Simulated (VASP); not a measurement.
**ZrNb3: single point with PBE**

Crystal: ZrNb3.

```
Zr Nb
1.0
     4.28916    0.00000    0.00000
     0.00000    4.28916    0.00000
     0.00000    0.00000    4.28916
Zr Nb
1 3
Direct
  0.00000 0.00000 0.00000
  0.00000 0.50000 0.50000
  0.50000 0.00000 0.50000
  0.50000 0.50000 0.00000
```

```
Program                : VASP 6.6.1
Task                   : single point
Functional             : PBE
Potentials or basis    : VASP PAW PBE potentials, release 64 (Zr_sv, Nb_sv)
Cutoff                 : 520 eV
k mesh                 : 12 × 12 × 12
Occupations            : gaussian, width 0.1 eV
Spin                   : no spin polarisation
Dipole correction      : no
Further INCAR settings : ALGO = Fast; EDIFF = 1e-06; NBANDS = 34
```

| Quantity | Value |
| --- | --- |
| Pressure | -0.3 GPa |
| Band gap on the k mesh | zero (an odd number of electrons rules out a gap without spin polarisation) |

Levels at points of the mesh, in eV from the Fermi level:
| k point | band 23 | band 24 | band 25 | band 26 | band 27 | band 28 | band 29 | band 30 |
| --- | --- | --- | --- | --- | --- | --- | --- | --- |
| (0.00, 0.00, 0.00) | -3.04 | 0.31 | 0.31 | 0.31 | 2.79 | 2.79 | 3.46 | 3.46 |
| (0.50, 0.00, 0.00) | -1.01 | -1.01 | -0.87 | -0.87 | 0.58 | 0.88 | 1.71 | 1.78 |
| (0.50, 0.50, 0.00) | -0.93 | -0.93 | -0.91 | -0.91 | -0.77 | -0.54 | 1.20 | 1.25 |
| (0.50, 0.50, 0.50) | -0.10 | 0.16 | 0.16 | 0.16 | 0.40 | 0.40 | 1.15 | 1.39 |

It took 10 min on 1 thread of Intel Xeon 8259CL, on a shared host, peak memory 0.32 GiB.
